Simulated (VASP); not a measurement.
Wanted: the native input for a VASP 6.6.1 run.

```yaml
Task: single point
Functional: PBE
Dispersion: D3(BJ)
Potentials_or_basis: VASP PAW PBE potentials, release 64 (Zr_sv, S)
Cutoff: 400 eV
k_mesh: 9 × 9 × 1
Occupations: gaussian, width 0.02 eV
Spin: no spin polarisation
Dipole_correction: yes
Further_INCAR_settings: ALGO = Normal; EDIFF = 1e-06; NBANDS = 19; NELMDL = -8
```

The structure of ZrS2 lies in POSCAR:

```
ZrS2
1.0
    3.5280000000      0.0000000000      0.0000000000
   -1.7640000000      3.0553376246      0.0000000000
    0.0000000000      0.0000000000     32.0000000000
Zr S
1 2
Direct
    0.0000000000      0.0000000000      0.5000000000
    0.3333333333      0.6666666667      0.5485468750
    0.6666666667      0.3333333333      0.4514531250
```

The input as run:

INCAR

```
ALGO = Normal
DIPOL = 0.5 0.5 0.500
EDIFF = 1E-6
ENCUT = 400
GGA = PE
GGA_COMPAT = False
IDIPOL = 3
ISIF = 2
ISMEAR = 0
IVDW = 12
LASPH = True
LCHARG = False
LDIPOL = True
LREAL = False
LWAVE = False
NBANDS = 19
NELM = 120
NELMDL = -8
PREC = Accurate
SIGMA = 0.02
```

KPOINTS

```
k-points
0
Gamma
  9 9 1
```

Potentials or basis: VASP PAW PBE potentials, release 64 (Zr_sv, S).

Run with:

```console
$ cat potpaw_PBE.64/Zr_sv/POTCAR potpaw_PBE.64/S/POTCAR > POTCAR
$ mpirun -np 1 vasp_std > vasp.out
```

It gave:

```yaml
Largest_force: 0.485 eV/Å
Band_gap_on_the_k_mesh: 0.56 eV (least direct gap 1.49 eV)
Dispersion_energy_per_atom: -0.259 eV
```

Caveat: semilocal functionals underestimate gaps, and a narrow one can read as zero.

Wall time 52 s on 1 thread of Intel Xeon 8481C, with other jobs on the host, peak memory 0.36 GiB.
